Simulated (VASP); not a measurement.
A run of VASP 6.6.1:

File INCAR:

```
SYSTEM = B2O
PREC = Accurate ; ENCUT = 600
EDIFF = 1E-6 ; ISMEAR = 0
SIGMA = 0.05 ; LREAL = .False.
LASPH = .True. ; NELM = 120
ALGO = Normal ; ISIF = 2
LWAVE = .False. ; LCHARG = .False.
GGA = PE ; IVDW = 13
NBANDS = 21 ; GGA_COMPAT = .False.
```

File KPOINTS:

```
Automatic mesh
0
Gamma
  10 10 4
  0 0 0
```

The input POSCAR:

```
B2O
1.0
    2.5432739214      0.0000000000      0.0000000000
   -1.2716369607      2.2025398247      0.0000000000
    0.0000000000      0.0000000000      9.2471726620
B O
4 2
Direct
    0.0000000000      0.0000000000      0.4059128893
    0.0000000000      0.0000000000      0.5940871107
    0.6666666667      0.3333333333      0.0296514854
    0.3333333333      0.6666666667      0.9703485146
    0.6666666667      0.3333333333      0.3461684860
    0.3333333333      0.6666666667      0.6538315140
```

Potentials or basis: VASP PAW PBE potentials, release 64 (B, O).

Launch:

```console
$ cat potpaw_PBE.64/B/POTCAR potpaw_PBE.64/O/POTCAR > POTCAR
$ mpirun -np 1 vasp_std > vasp.out
```

Hardware: 1 thread of Intel Xeon 8481C, on a shared host.

Problem. How long does it take, and how much memory?

Solution. It took 68 s on 1 thread of Intel Xeon 8481C, with other jobs on the host, peak memory 0.2 GiB. Counts: scf iterations 15, k points 50.
